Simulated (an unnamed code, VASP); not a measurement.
**Two plane-wave programs on TaN**

```
Ta N
1.0
     0.00000    2.18793    2.18793
     2.18793    0.00000    2.18793
     2.18793    2.18793    0.00000
Ta N
1 1
Cartesian
  2.1879 2.1879 2.1879
  0.0000 0.0000 0.0000
```

Alike in both runs: task single point; functional r2SCAN; k mesh 16 × 16 × 16; occupations gaussian, width 0.1 eV; no spin polarisation.

```csv
,VASP,unnamed code
version,VASP 6.6.1,unnamed code
potentials or method,"VASP PAW PBE potentials, release 64 (Ta_sv_GW, N)","scalar-relativistic, plane waves, PAW"
plane-wave cutoff (eV),770,500
valence electrons in the cell,18,18
```

|  | VASP | unnamed code | unnamed code less VASP |
| --- | --- | --- | --- |
| gap on the k mesh at the Fermi level (eV) | none | none | - |
| pressure (GPa) | 5.2 | 5.1 | -0.05 |

VASP's potentials were made for PBE, not for r2SCAN. A gap of «none» marks a metal or a gap that the smearing closes.

Neither program's run includes spin-orbit coupling.

Cost of the runs:

|  | VASP | unnamed code |
| --- | --- | --- |
| wall time | not given | 9.2 s |
| run on | 1 core | 2 threads |
| processor | AMD EPYC 7R43 (Zen 3) | Intel Xeon at 2.5 GHz (Skylake/Cascade Lake) |
| launch command | `mpirun -np 1 vasp_std > vasp.out` | `dft run input.yaml --threads 2 --pin off --max-ram 5120MiB --backend cpu --events-out ev --progress --plain --runs-dir out` |

Each run was timed once on a host shared with other jobs, which can slow it. A run may also have computed things that aren't shown. The unnamed code was a development build.
